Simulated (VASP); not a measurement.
Crystal: VN2.

```
CELL_PARAMETERS angstrom
-2.15075 2.15075 2.49135
2.15075 -2.15075 2.49135
2.15075 2.15075 -2.49135
ATOMIC_POSITIONS crystal
V 0.25000 0.25000 0.00000
V 0.75000 0.75000 0.00000
N 0.11510 0.61510 0.73020
N 0.61510 0.88490 0.50000
N 0.88490 0.38490 0.26980
N 0.38490 0.11510 0.50000
```

Base run:

* Program: VASP 6.6.1
* Functional: PBEsol
* Potentials or basis: VASP PAW PBE potentials, release 64 (V_sv, N)
* Cutoff: 520 eV
* k mesh: 8 × 8 × 8
* Occupations: gaussian, width 0.1 eV
* Spin: no spin polarisation

Its results: band gap on the k mesh zero (band 23 reaches 11.53 eV, above the bottom of band 24 at 11.21 eV); pressure -10.9 GPa; largest force 0.399 eV/Å.

Question: The run is repeated on the same cell with these changes: k mesh from 8 × 8 × 8 to 1 × 1 × 1. What comes out?

Answer: Band gap on the k mesh 2.00 eV; pressure -12.2 GPa; largest force 0.230 eV/Å.

Caveats: some runs use coarse meshes; the PAW data sets were made with another functional, which shifts forces and pressure a little; the run has no spin polarisation (some runs).

A k mesh can miss the band edges.

Of two timed runs behind this (PBEsol single point; inputs of 6 atoms), the shorter took 4.4 s of wall time and the longer 59 s, on one MPI rank of AMD EPYC 9R45 (Zen 5). Launch command of the longer: `mpirun -np 1 vasp_std > vasp.out`. The hosts were shared with other jobs.
